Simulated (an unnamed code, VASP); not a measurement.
TiAl3 in VASP and in the unnamed code

INCAR

```
PREC = Accurate
ENCUT = 520
EDIFF = 1E-7
ISMEAR = 0
SIGMA = 0.15
LREAL = False
LASPH = True
NELM = 80
ALGO = Fast
ISIF = 2
LWAVE = False
LCHARG = False
GGA = PS
NBANDS = 18
```

KPOINTS

```
Automatic mesh
0
Gamma
  18 18 18
```

Contents of POSCAR:

```
TiAl3
1.0
   -1.9077740733      1.9077740733      4.2769968076
    1.9077740733     -1.9077740733      4.2769968076
    1.9077740733      1.9077740733     -4.2769968076
Ti Al
1 3
Direct
    0.0000000000      0.0000000000      0.0000000000
    0.5204582804      0.5204582804      0.0000000000
    0.7500000000      0.2500000000      0.5000000000
    0.2500000000      0.7500000000      0.5000000000
```

Input for the unnamed code:

```yaml
crystal:
  lattice:
    - [-1.9077740733, 1.9077740733, 4.2769968076]
    - [1.9077740733, -1.9077740733, 4.2769968076]
    - [1.9077740733, 1.9077740733, -4.2769968076]
  atoms:
    - { symbol: Ti, position: [0.0, 0.0, 0.0] }
    - { symbol: Al, position: [0.5204582804, 0.5204582804, 0.0] }
    - { symbol: Al, position: [0.75, 0.25, 0.5] }
    - { symbol: Al, position: [0.25, 0.75, 0.5] }
basis:
  ecutwfc: 420
kpoints:
  mp_grid: { grid: [18, 18, 18] }
hamiltonian:
  xc: pbesol
scf:
  occupations: { method: gaussian, width: 0.15 }
output:
  forces: true
  stress: true
  eigenvalues: true
```

Alike in both runs: task single point; functional PBEsol; k mesh 18 × 18 × 18; occupations gaussian, width 0.15 eV; no spin polarisation.

|  | VASP | unnamed code |
| --- | --- | --- |
| version | VASP 6.6.1 | unnamed code |
| potentials or method | VASP PAW PBE potentials, release 64 (Ti_sv, Al) | scalar-relativistic, plane waves, PAW |
| plane-wave cutoff (eV) | 520 | 420 |
| valence electrons in the cell | 21 | 21 |

The unnamed code gave:

```
gap on the k mesh at the Fermi level (eV) : none
pressure (GPa)                            : 0.5
rms of the force components (eV/Å)        : 0.274
```

What did VASP give for the same quantities?

gap on the k mesh at the Fermi level (eV): none; pressure (GPa): 0.6; rms of the force components (eV/Å): 0.275.

VASP's potentials were made for PBE, not for PBEsol. Atom by atom the forces differ by 0.002 eV/Å (rms over components). A gap of «none» marks a metal or a gap that the smearing closes.

Cost of the runs:

- unnamed code: 25 s of wall time on 1 thread of an Intel Xeon 6975P-C (Granite Rapids), started by `dft run input.yaml --threads 1 --pin off --max-ram 2560MiB --backend cpu --events-out ev --progress --plain --runs-dir out`.

Each run was timed once on a host shared with other jobs, which can slow it. A run may also have computed things that aren't shown. The unnamed code was a development build. These times show the scale of the cost.
